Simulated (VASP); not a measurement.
A run of VASP 6.6.1:

POSCAR

```
BeTe
1.0
    0.0786808171      2.8224457338      2.8224457338
    2.8224457338      0.0786808171      2.8224457338
    2.8224457338      2.8224457338      0.0786808171
Be Te
1 1
Direct
    0.0016841411      0.0016841411      0.0016841411
    0.2483158589      0.2483158589      0.2483158589
```

Contents of INCAR.step1:

```
PREC     = Accurate       # precision mode
ENCUT    = 520            # plane-wave cutoff, eV
EDIFF    = 1E-5           # SCF threshold, eV
ISMEAR   = 0              # smearing method
SIGMA    = 0.01           # smearing width, eV
LREAL    = False          # projectors in reciprocal space
LASPH    = True           # aspherical terms in the spheres
NELM     = 80             # most SCF steps
ALGO     = Normal         # electronic algorithm
ISIF     = 2              # what is computed and relaxed
LWAVE    = True           # write WAVECAR
NBANDS   = 11             # bands
GGA      = PE             # functional
```

Contents of INCAR.step2:

```
PREC     = Accurate       # precision mode
ENCUT    = 520            # plane-wave cutoff, eV
EDIFF    = 1E-6           # SCF threshold, eV
ISMEAR   = 0              # smearing method
SIGMA    = 0.01           # smearing width, eV
LREAL    = False          # projectors in reciprocal space
LASPH    = True           # aspherical terms in the spheres
NELM     = 80             # most SCF steps
ALGO     = Normal         # electronic algorithm
ISIF     = 2              # what is computed and relaxed
LWAVE    = False          # write WAVECAR
LCHARG   = True           # write CHGCAR
GGA      = PE             # functional
LHFCALC  = True           # exact exchange
HFSCREEN = 0.2079         # screening, 1/A
PRECFOCK = Normal       
LELF     = True           # ELF
LVHAR    = True         
NBANDS   = 11             # bands
ISTART   = 1
```

Contents of KPOINTS:

```
regular mesh
0
Gamma
  6 6 6
```

Potentials or basis: VASP PAW PBE potentials, release 64 (Be, Te).

Command:

```sh
$ cat potpaw_PBE.64/Be/POTCAR potpaw_PBE.64/Te/POTCAR > POTCAR
$ cp INCAR.step1 INCAR
$ mpirun -np 1 vasp_std > vasp.out
$ cp INCAR.step2 INCAR
$ mpirun -np 1 vasp_std > vasp.out
```

Hardware: 1 thread of Intel(R) Xeon(R) Platinum 8488C (Sapphire Rapids), on a shared host.

Q: How long does it take, and how much memory?

A: Wall time 13 min on 1 thread of Intel(R) Xeon(R) Platinum 8488C (Sapphire Rapids) (shared host), peak memory 0.29 GiB. Counts: k points 32.
